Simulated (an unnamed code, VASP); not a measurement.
## AlGa3N4: VASP beside the unnamed code

```
CELL_PARAMETERS angstrom
0.00000 -4.46534 0.00000
0.00000 0.00000 -4.46534
9.43069 0.00000 0.00000
ATOMIC_POSITIONS crystal
Al 0.00000 0.00000 0.77070
Al 0.00000 0.00000 0.29721
Ga 0.50000 0.00000 0.06046
Ga 0.50000 0.00000 0.53396
Ga 0.00000 0.50000 0.06046
Ga 0.00000 0.50000 0.53396
Ga 0.50000 0.50000 0.77070
Ga 0.50000 0.50000 0.29721
N 0.24465 0.75535 0.18137
N 0.24465 0.75535 0.65486
N 0.75535 0.24465 0.18137
N 0.75535 0.24465 0.65486
N 0.24465 0.24465 0.88654
N 0.24465 0.24465 0.41305
N 0.75535 0.75535 0.88654
N 0.75535 0.75535 0.41305
```

Alike in both runs: task single point; functional r2SCAN; k mesh 5 × 5 × 3; occupations gaussian, width 0.05 eV; no spin polarisation.

|  | VASP | unnamed code |
| --- | --- | --- |
| version | VASP 6.6.1 | unnamed code |
| potentials or method | VASP PAW PBE potentials, release 64 (Al, Ga_d, N) | scalar-relativistic, plane waves, PAW |
| plane-wave cutoff (eV) | 520 | 500 |
| valence electrons in the cell | 124 | 124 |

VASP gave:

- gap on the k mesh at the Fermi level (eV): 0.84
- least direct gap on the mesh (eV): 1.06
- pressure (GPa): -5.7
- traceless stress, the component that is largest in VASP (GPa): -7.86
- rms of the force components (eV/Å): 1.134

Question: Which values does the unnamed code return?

Answer: gap on the k mesh at the Fermi level (eV): 0.84; least direct gap on the mesh (eV): 1.06; pressure (GPa): -6.2; traceless stress, the component that is largest in VASP (GPa): -7.93; rms of the force components (eV/Å): 1.122.

VASP's potentials were made for PBE, not for r2SCAN. Atom by atom the forces differ by 0.036 eV/Å (rms over components). The functional is the same, so the differences come from potentials, cutoffs and numerics.

Time and hardware:

|  | VASP | unnamed code |
| --- | --- | --- |
| wall time | not given | 26 s |
| run on | 1 core | 2 threads |
| processor | Intel Xeon 6975P-C (Granite Rapids) | Intel Xeon Platinum 8259CL (Skylake/Cascade Lake) |
| launch command | `mpirun -np 1 vasp_std > vasp.out` | `dft run input.yaml --threads 2 --pin off --max-ram 5120MiB --backend cpu --events-out ev --progress --plain --runs-dir out` |

Each time is that of a single run on a host shared with other jobs, which can slow it. A time includes anything else that the run computed. The unnamed code was a development build. These times show the scale of the cost.
